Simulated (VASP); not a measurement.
EuBi, 2 atoms in the cell. It takes space group P-6m2 (No. 187, hexagonal). The conventional cell has a = 4.257 Å, b = 4.257 Å, c = 4.595 Å, α = 90.00°, β = 90.00°, γ = 120.00°. Eu (site symmetry -6m2) has 6 Bi at 3.36 Å and 6 Eu at 4.26 Å within 4.4 Å. Within 4.4 Å of Bi (site symmetry -6m2) lie 6 Eu at 3.36 Å and 6 Bi at 4.26 Å. 

* Program: VASP 6.6.1
* Task: single point
* Functional: PBE
* Potentials or basis: VASP PAW PBE potentials, release 64 (Eu, Bi_d)
* Cutoff: 520 eV
* k mesh: 10 × 10 × 8
* Occupations: gaussian, width 0.05 eV
* Spin: collinear spin, ferromagnetic start
* Starting moments: [7.44, 0.0] μB
* Dipole correction: no
* Further INCAR settings: ALGO = Normal; EDIFF = 1e-06; NBANDS = 27

Potentials or basis: VASP PAW PBE potentials, release 64 (Eu, Bi_d).

Command:

```sh
$ cat potpaw_PBE.64/Eu/POTCAR potpaw_PBE.64/Bi_d/POTCAR > POTCAR
$ mpirun -np 1 vasp_std > vasp.out
```

Hardware: 1 thread of Intel(R) Xeon(R) 6975P-C (Granite Rapids), with other jobs on the host.

Problem. Estimate the wall time of this run.

Solution. Run time: 2.3 min on 1 thread of Intel(R) Xeon(R) 6975P-C (Granite Rapids) (shared host), peak memory 0.39 GiB. Counts: scf iterations 20, k points 70.
